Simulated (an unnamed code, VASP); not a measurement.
**TePdO in VASP and in the unnamed code**

File INCAR:

```
ALGO = Normal
DIPOL = 0.5 0.5 0.300
EDIFF = 1E-6
ENCUT = 520
GGA = PE
GGA_COMPAT = False
IDIPOL = 3
ISIF = 2
ISMEAR = 1
LASPH = True
LCHARG = True
LDIPOL = True
LELF = True
LREAL = False
LVACPOTAV = True
LVHAR = True
LWAVE = False
NBANDS = 18
NELM = 120
NELMDL = -8
PREC = Accurate
SIGMA = 0.05
```

KPOINTS

```
k-points
0
Gamma
  6 6 1
```

Contents of POSCAR:

```
TePdO
1.0
    3.2558741785      0.0000000000      0.0000000000
   -1.6279370892      2.8196697502      0.0000000000
    0.0000000000      0.0000000000     30.0351639208
Pd O Te
1 1 1
Direct
    0.3333333333      0.6666666667      0.3137123627
    0.6666666667      0.3333333333      0.3439610586
    0.6666666667      0.3333333333      0.2412728962
```

Input for the unnamed code:

```yaml
crystal:
  lattice:
    - [3.2558741785, 0.0, 0.0]
    - [-1.6279370892, 2.8196697502, 0.0]
    - [0.0, 0.0, 30.0351639208]
  atoms:
    - { symbol: Pd, position: [0.3333333333, 0.6666666667, 0.3137123627] }
    - { symbol: O, position: [0.6666666667, 0.3333333333, 0.3439610586] }
    - { symbol: Te, position: [0.6666666667, 0.3333333333, 0.2412728962] }
  periodic: [true, true, false]
kpoints:
  mp_grid: { grid: [6, 6, 1] }
hamiltonian:
  xc: pbe
scf:
  occupations: { method: cold, width: 0.05 }
  n_extra_bands: 4
output:
  forces: true
  stress: true
  eigenvalues: true
```

Alike in both runs: task single point; functional PBE; k mesh 6 × 6 × 1; no spin polarisation.

|  | VASP | unnamed code |
| --- | --- | --- |
| version | VASP 6.6.1 | unnamed code |
| potentials or method | VASP PAW PBE potentials, release 64 (Pd, O, Te) | plane waves |
| plane-wave cutoff (eV) | 520 | 420 |
| occupations | methfessel-paxton of order 1, width 0.05 eV | cold, width 0.05 eV |
| valence electrons in the cell | 22 | 40 |

|  | VASP | unnamed code | unnamed code less VASP |
| --- | --- | --- | --- |
| rms of the force components (eV/Å) | 0.154 | 0.151 | -0.0027 |

Atom by atom the forces differ by 0.004 eV/Å (rms over components). VASP's potentials hold 22 valence electrons a cell and the unnamed code's 40, so a difference there can come from the potentials and not from the codes.

The k mesh is coarse, so the values compare programs but aren't converged. Spin-orbit coupling is off throughout.

Time and hardware:

|  | VASP | unnamed code |
| --- | --- | --- |
| wall time | not given | 3.2 s |
| run on | 1 core | 4 threads |
| processor | Intel Xeon 8481C | Arm Neoverse N1 |
| launch command | `mpirun -np 1 vasp_std > vasp.out` | `dft run input.yaml --threads 4 --pin off --max-ram 4608MiB --backend cpu --events-out ev --progress --plain --runs-dir out` |

Each time is that of a single run on a host shared with other jobs, which can slow it. A run may also have computed things that aren't shown. The unnamed code was a development build.
